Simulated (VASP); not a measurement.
# PtS2 in VASP: single point with HSE06

Aim: the single point of PtS2 with HSE06.

Program: VASP 6.6.1. These are calculated values, not measurements. Logs are shortened: lines on timing, memory, paths and dates and some standing lists are left out, and cuts for length are marked.

### Step 1. The cell of the first run

The cell holds a slab with vacuum, 3 atoms: a = 3.542 Å, b = 3.542 Å, c = 22.060 Å, α = 90.00°, β = 90.00°, γ = 120.00°.

### Step 2. Single point, HSE06

File POSCAR:

```
PtS2
1.0
    3.5415575448      0.0000000000      0.0000000000
   -1.7707787724      3.0670788027      0.0000000000
    0.0000000000      0.0000000000     22.0600000000
S Pt
2 1
Direct
    0.3333333333      0.6666666667      0.3403508656
    0.6666666667      0.3333333333      0.4525503691
    0.0000000000      0.0000000000      0.3965363463
```

File INCAR.step1:

```
SYSTEM = PtS2
PREC = Accurate
ENCUT = 400
EDIFF = 1E-5
ISMEAR = 0
SIGMA = 0.04
LREAL = .False.
LASPH = .True.
NELM = 120
ALGO = Normal
ISIF = 2
LWAVE = .True.
LCHARG = .False.
LDIPOL = .True.
IDIPOL = 3
DIPOL = 0.5 0.5 0.396
NBANDS = 18
GGA = PE
GGA_COMPAT = .False.
NELMDL = -8
```

File INCAR.step2:

```
SYSTEM = PtS2
PREC = Accurate
ENCUT = 400
EDIFF = 1E-6
ISMEAR = 0
SIGMA = 0.04
LREAL = .False.
LASPH = .True.
NELM = 120
ALGO = Normal
ISIF = 2
LWAVE = .False.
LCHARG = .False.
LDIPOL = .True.
IDIPOL = 3
DIPOL = 0.5 0.5 0.396
GGA = PE
LHFCALC = .True.
HFSCREEN = 0.2079
PRECFOCK = Normal
NBANDS = 18
ISTART = 1
GGA_COMPAT = .False.
```

File KPOINTS:

```
Automatic mesh
0
Gamma
  6 6 1
  0 0 0
```

Potentials or basis: VASP PAW PBE potentials, release 64 (S, Pt).

Launch:

```sh
> cat potpaw_PBE.64/S/POTCAR potpaw_PBE.64/Pt/POTCAR > POTCAR
> cp INCAR.step1 INCAR
> mpirun -np 1 vasp_std > vasp.out
> cp INCAR.step2 INCAR
> mpirun -np 1 vasp_std > vasp.out
```

OUTCAR:

```text
SYSTEM = PtS2
   PREC = Accurate
   ENCUT = 400
   EDIFF = 1E-6
   ISMEAR = 0
   LREAL = .False.
   LASPH = .True.
   NELM = 120
   ISIF = 2
   GGA = PE
   LHFCALC = .True.
   HFSCREEN = 0.2079
   PRECFOCK = Normal
   ISTART = 1

 ion  position               nearest neighbor table
   1  0.333  0.667  0.340-   3 2.39   3 2.39   3 2.39
   2  0.667  0.333  0.453-   3 2.39   3 2.39   3 2.39
   3  0.000  0.000  0.397-   2 2.39   2 2.39   2 2.39   1 2.39   1 2.39   1 2.39

  LATTYP: Found a hexagonal cell.
 ALAT       =     3.5415575448
 C/A-ratio  =     6.2288978002

  Lattice vectors:

 A1 = (   3.5415575448,   0.0000000000,   0.0000000000)
 A2 = (  -1.7707787724,   3.0670788027,   0.0000000000)
 A3 = (   0.0000000000,   0.0000000000,  22.0600000000)

Analysis of symmetry for initial positions (statically):
=====================================================================
 Subroutine PRICEL returns:
 Original cell was already a primitive cell.

 Routine SETGRP: Setting up the symmetry group for a
 hexagonal supercell.

 Subroutine GETGRP returns: Found  6 space group operations
 (whereof  6 operations were pure point group operations)
 out of a pool of 24 trial point group operations.

The static configuration has the point symmetry C_3v.

Analysis of symmetry for dynamics (positions and initial velocities):
=====================================================================
 Subroutine PRICEL returns:
 Original cell was already a primitive cell.

 Routine SETGRP: Setting up the symmetry group for a
 hexagonal supercell.

 Subroutine GETGRP returns: Found  6 space group operations
 (whereof  6 operations were pure point group operations)
 out of a pool of 24 trial point group operations.

The dynamic configuration has the point symmetry C_3v.

 Subroutine INISYM returns: Found  6 space group operations
 (whereof  6 operations are pure point group operations),
 and found     1 'primitive' translations

----------------------------------------------------------------------------------------

                                     Primitive cell

  volume of cell :     239.6209

  direct lattice vectors                    reciprocal lattice vectors
     3.541557545  0.000000000  0.000000000     0.282361641  0.163021569  0.000000000
    -1.770778772  3.067078803  0.000000000     0.000000000  0.326043139  0.000000000
     0.000000000  0.000000000 22.060000000     0.000000000  0.000000000  0.045330916

  length of vectors
     3.541557545  3.541557545 22.060000000     0.326043139  0.326043139  0.045330916

  position of ions in fractional coordinates (direct lattice)
     0.333333333  0.666666667  0.340350866
     0.666666667  0.333333333  0.452550369
     0.000000000  0.000000000  0.396536346

  ion indices of the primitive-cell ions
   primitive index   ion index
                 1           1
                 2           2
                 3           3

----------------------------------------------------------------------------------------

 KPOINTS: Automatic mesh

Automatic generation of k-mesh.
 Grid dimensions read from file:
 generate k-points for:    6    6    1

 Generating k-lattice:

  Cartesian coordinates                     Fractional coordinates (reciprocal lattice)
     0.047060273  0.027170262  0.000000000     0.166666667 -0.000000000  0.000000000
     0.000000000  0.054340523  0.000000000     0.000000000  0.166666667  0.000000000
     0.000000000  0.000000000  0.045330916     0.000000000  0.000000000  1.000000000

  Length of vectors
     0.054340523  0.054340523  0.045330916

  Shift w.r.t. Gamma in fractional coordinates (k-lattice)
     0.000000000  0.000000000  0.000000000

 Subroutine IBZKPT returns following result:
 ===========================================

 Found      7 irreducible k-points:

 Following reciprocal coordinates:
            Coordinates               Weight
  0.000000  0.000000  0.000000      1.000000
  0.166667 -0.000000  0.000000      6.000000
  0.333333  0.000000  0.000000      6.000000
  0.500000  0.000000  0.000000      3.000000
  0.166667  0.166667  0.000000      6.000000
  0.333333  0.166667  0.000000     12.000000
  0.333333  0.333333  0.000000      2.000000
   k-points           NKPTS =      7   k-points in BZ     NKDIM =     36   number of bands    NBANDS=     18
   number of dos      NEDOS =    301   number of ions     NIONS =      3
   total plane-waves  NPLWV =  82944
   dimension x,y,z NGX =    24 NGY =   24 NGZ =  144
   dimension x,y,z NGXF=    48 NGYF=   48 NGZF=  288
   ions per type =               2   1
   NGX,Y,Z   is equivalent  to a cutoff of  11.27, 11.27, 10.85 a.u.
   NGXF,Y,Z  is equivalent  to a cutoff of  22.53, 22.53, 21.70 a.u.
 SYSTEM =  PtS2
   PREC   = accura    normal or accurate (medium, high low for compatibility)
   ISTART =      1    job   : 0-new  1-cont  2-samecut
   ICHARG =      0    charge: 1-file 2-atom 10-const
   ISPIN  =      1    spin polarized calculation?
   LNONCOLLINEAR =      F non collinear calculations
   LSORBIT =      F    spin-orbit coupling
   LASPH  =      T    aspherical Exc in radial PAW
   ENCUT  =  400.0 eV  29.40 Ry    5.42 a.u.   5.78  5.78 35.97*2*pi/ulx,y,z
   NELM   =    120;   NELMIN=  2; NELMDL=  0     # of ELM steps
   EDIFF  = 0.1E-05   stopping-criterion for ELM
   LREAL  =      F    real-space projection
   EDIFFG = 0.1E-04   stopping-criterion for IOM
   NSW    =      0    number of steps for IOM
   IBRION =     -1    ionic relax: 0-MD 1-quasi-New 2-CG
   NFREE  =      0    steps in history (QN), initial steepest desc. (CG)
   ISIF   =      2    stress and relaxation
   ISYM   =      3    0-nonsym 1-usesym 2-fastsym
   POTIM  = 0.5000    time-step for ionic-motion
   TEBEG  =    0.0;   TEEND  =   0.0 temperature during run
   PSTRESS=    0.0 pullay stress
   NELECT =      22.0000    total number of electrons
   NUPDOWN=      -1.0000    fix difference up-down
   EMIN   =  10.00;   EMAX   =-10.00  energy-range for DOS
   EFERMI =   0.00;   METHOD = LEGACY
   ISMEAR =     0;   SIGMA  =   0.04  broadening in eV -4-tet -1-fermi 0-gaus
   EFERMI_NEDOS =   21; number of points for ismear=-14 and -15
   IALGO  =     38    algorithm
   IMIX   =      1    mixing-type and parameters
     AMIX     =   0.40;   BMIX     =  1.00
     AMIX_MAG =   1.60;   BMIX_MAG =  1.00
  volume/ion in A,a.u.               =      79.87       539.01
  Fermi-wavevector in a.u.,A,eV,Ry     =   0.738540  1.395639  7.421184  0.545442
  Thomas-Fermi vector in A             =   1.832487
   LORBIT       =      0    0 simple, 1 ext, 2 COOP (PROOUT), +10 PAW based schemes
   GGA     = PE    functional components
   LHFCALC =     T    Hartree Fock is set to
   PRECFOCK=normal    Normal, Fast or Accurate (Low or Medium for compatibility)
   ENCUT4O =  -1.0   cutoff for four orbital integrals eV
   NKREDX  =     1    reduce k-point grid by
   NKREDY  =     1    reduce k-point grid by
   NKREDZ  =     1    reduce k-point grid by
   AEXX    =    0.2500 exact exchange contribution
   HFSCREEN=    0.2079 screening length (either q_TF or 0.3 A-1)
   HFSCREENC=   0.2079 screening length for correlation (either q_TF or 0.3 A-1)
   ENCUTFOCK=  -1.0 apply spherical cutoff to Coloumb kernel
   IVDW    =     0    specifies the selected vdW correction
   LEPSILON=     F    determine dielectric tensor
   LRPA    =     F    only Hartree local field effects (RPA)
 non-spin polarized calculation
 Gauss-broadening in eV      SIGMA  =   0.04
  energy-cutoff  :      400.00
  volume of cell :      239.62
 maximum number of plane-waves:      4362
 NGX is ok and might be reduce to    24
  NGX = 18; NGY = 18; NGZ =112

 number of electron      21.9999993 magnetization

 dipolmoment           0.000000      0.000000     -0.001965 electrons x Angstroem

 Free energy of the ion-electron system (eV)
  ---------------------------------------------------
  ext. energy  EPLUGINS =         0.00000000
  ---------------------------------------------------
  free energy    TOTEN  =       -18.69270494 eV

  energy without entropy =      -18.69270494  energy(sigma->0) =      -18.69270494

 E-fermi :  -4.0402     XC(G=0):  -2.5040

 val. band max:       -4.2338282559   @ k =   0.1667   0.1667   0.0000
 cond. band min:      -1.3083224660   @ k =   0.1667  -0.0000   0.0000
 fundamental gap:      2.9255057898
 Fermi energy:        -4.0401544235

 k-point     1 :       0.0000    0.0000    0.0000
  band No.  band energies     occupation
      1     -19.6165      2.00000
      2     -17.1896      2.00000
      3     -10.2823      2.00000
      4     -10.2823      2.00000
      5     -10.1859      2.00000
      6      -7.7526      2.00000
[... 10 lines left out ...]
     17       3.0090      0.00000
     18       3.8541      0.00000

 k-point     2 :       0.1667   -0.0000    0.0000
  band No.  band energies     occupation
      1     -19.2440      2.00000
      2     -17.2690      2.00000
      3     -10.2766      2.00000
      4     -10.0404      2.00000
      5      -9.8420      2.00000
      6      -8.2187      2.00000
[... 10 lines left out ...]
     17       3.9454      0.00000
     18       4.1814      0.00000

 k-point     3 :       0.3333    0.0000    0.0000
  band No.  band energies     occupation
      1     -18.3519      2.00000
      2     -17.4186      2.00000
      3     -10.4910      2.00000
      4      -9.6808      2.00000
      5      -9.3175      2.00000
      6      -8.8212      2.00000
[... 10 lines left out ...]
     17       4.6845      0.00000
     18       4.9206      0.00000

 k-point     4 :       0.5000    0.0000    0.0000
  band No.  band energies     occupation
      1     -17.8459      2.00000
      2     -17.4140      2.00000
      3     -11.2539      2.00000
      4      -9.6451      2.00000
      5      -8.8518      2.00000
      6      -8.3151      2.00000
[... 10 lines left out ...]
     17       5.8911      0.00000
     18       6.3129      0.00000

 k-point     5 :       0.1667    0.1667    0.0000
  band No.  band energies     occupation
      1     -18.5974      2.00000
      2     -17.3886      2.00000
      3     -10.1227      2.00000
      4      -9.8668      2.00000
      5      -9.4122      2.00000
      6      -8.6079      2.00000
[... 10 lines left out ...]
     17       4.4145      0.00000
     18       4.9035      0.00000

 k-point     6 :       0.3333    0.1667    0.0000
  band No.  band energies     occupation
      1     -17.8108      2.00000
      2     -17.4743      2.00000
      3     -10.7045      2.00000
      4      -9.8392      2.00000
      5      -8.9861      2.00000
      6      -8.4429      2.00000
[... 10 lines left out ...]
     17       5.6997      0.00000
     18       6.0741      0.00000

 k-point     7 :       0.3333    0.3333    0.0000
  band No.  band energies     occupation
      1     -17.5110      2.00000
      2     -17.5001      2.00000
      3     -10.0267      2.00000
      4      -9.9597      2.00000
      5      -9.9542      2.00000
      6      -8.0757      2.00000
[... 10 lines left out ...]
     17       6.3362      0.00000
     18       6.5275      0.00000

------------------------ aborting loop because EDIFF is reached ----------------------------------------

 vacuum level on the upper side and lower side of the slab       (xc-potential included)        -0.016        -0.059

  FORCE on cell =-STRESS in cart. coord.  units (eV):
  Direction    XX          YY          ZZ          XY          YZ          ZX
  --------------------------------------------------------------------------------------
  -------------------------------------------------------------------------------------
  Total       -1.1022635     -1.1022635     -0.8497266      0.0000000      0.0000000     -0.0000000
  in kB       -7.3700641     -7.3700641     -5.6815266      0.0000000      0.0000000     -0.0000000
  external PRESSURE =      -6.8072183 kB  Pullay stress =       0.0000000 kB

 VOLUME and BASIS-vectors are now :
 -----------------------------------------------------------------------------
  energy-cutoff  :      400.00
  volume of cell :      239.62
      direct lattice vectors                 reciprocal lattice vectors
     3.541557545  0.000000000  0.000000000     0.282361641  0.163021569  0.000000000
    -1.770778772  3.067078803  0.000000000     0.000000000  0.326043139  0.000000000
     0.000000000  0.000000000 22.060000000     0.000000000  0.000000000  0.045330916

 POSITION                                       TOTAL-FORCE (eV/Angst)
 -----------------------------------------------------------------------------------
     -0.00000      2.04472      7.50814         0.000000     -0.000000      0.350672
      1.77078      1.02236      9.98326        -0.000000      0.000000     -0.312178
      0.00000      0.00000      8.74759        -0.000000     -0.000000     -0.038495
 -----------------------------------------------------------------------------------
    total drift:                               -0.000000      0.000000     -0.000003

  FREE ENERGIE OF THE ION-ELECTRON SYSTEM (eV)
  ---------------------------------------------------
  free  energy   TOTEN  =       -18.6927049367 eV

  energy  without entropy=      -18.6927049367  energy(sigma->0) =      -18.69270494

 vacuum level on the upper side and lower side of the slab         2.779         2.734
```

It took 16 min on 1 thread of Oxide Virtual Turin-like, shared host; peak memory 0.35 GiB.

Results:

```yaml
Free_energy: -18.6927 eV
Largest_force: 0.351 eV/Å
Band_gap_on_the_k_mesh: 2.93 eV (least direct gap 2.99 eV)
```

Forces on the atoms (eV/Å):
```
S    0.000  0.000  0.351
S    0.000  0.000 -0.312
Pt   0.000  0.000 -0.038
```

Caveat: the PAW data sets were made with another functional, which shifts forces and pressure a little; spin-orbit coupling is left out, which moves the levels of the heavy elements.
